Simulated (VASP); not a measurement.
The system is B2C3.

```xyz
5
Lattice="3.6212 0.0000 0.0000 -1.8106 3.1360 0.0000 0.0000 0.0000 4.5312" Properties=species:S:1:pos:R:3 pbc="T T T"
B     0.0000    2.0907    1.5904
B     1.8106    1.0453    1.5904
C     0.0000    2.0907    4.4945
C     1.8106    1.0453    4.4945
C     0.0000    0.0000    2.8263
```

The cell was generated, and may not be a known phase.

| Property | Result |
| --- | --- |
| Program | VASP 6.6.1 |
| Task | relaxation of cell and atoms |
| Functional | PBE |
| Potentials or basis | VASP PAW PBE potentials, release 64 (B, C) |
| Cutoff | 600 eV |
| k mesh | 6 × 6 × 4 |
| Occupations | gaussian, width 0.1 eV |
| Spin | no spin polarisation |

At the start: pressure -34.2 GPa; volume 10.29 Å³/atom.

Q: Where does the relaxation end?

A: Over 21 steps the energy falls by 1363.5 meV/atom and the volume is 7.76 Å³/atom (-24.6 %); space group P6mm (No. 183, to 0.1 Å) before and after.

Step by step:
```csv
step,energy change (eV),largest force (eV/Å),pressure (GPa),volume (Å³)
1,0.0000,2.4292,-34.22,51.46
2,-3.4836,3.3352,-2.91,36.63
3,-3.7631,4.0836,16.88,33.45
4,-5.3601,3.5266,27.46,29.98
5,-5.4245,2.7641,47.92,28.52
6,-5.4651,3.0819,39.70,29.01
7,-6.1355,1.8756,11.69,31.55
8,-6.3277,1.1493,-10.81,34.77
9,-6.3330,1.1356,-8.38,34.34
10,-6.5138,0.8994,-2.45,34.21
11,-6.6188,0.6403,7.34,34.00
12,-6.6207,0.6474,9.27,33.96
13,-6.7283,0.3811,4.03,35.21
14,-6.7705,0.2355,-0.25,36.62
15,-6.7975,0.0420,0.64,37.12
16,-6.8074,0.2713,2.22,37.88
17,-6.8084,0.1985,1.85,37.71
18,-6.8126,0.2312,-1.00,38.48
19,-6.8126,0.2291,-0.83,38.43
20,-6.8163,0.0982,-0.56,38.61
21,-6.8176,0.0361,-0.27,38.79
```

Final structure:
```xyz
5
Lattice="2.7957 0.0000 0.0000 -1.3979 2.4212 0.0000 0.0000 0.0000 5.7303" Properties=species:S:1:pos:R:3 pbc="T T T"
B     0.0000    1.6141    2.0910
B     1.3979    0.8071    2.0910
C     0.0000    1.6141    0.2924
C     1.3979    0.8071    0.2924
C     0.0000    0.0000    2.7373
```

Caveat: the volume moved by over 15 % at a fixed basis, so the end points are rough.

Cost: the PBE cell relaxation behind this (5 atoms in its input) took 5.9 min of wall time on one MPI rank of AMD EPYC 7R43 (Zen 3). Command: `mpirun -np 1 vasp_std > vasp.out`. The host was shared with other jobs.
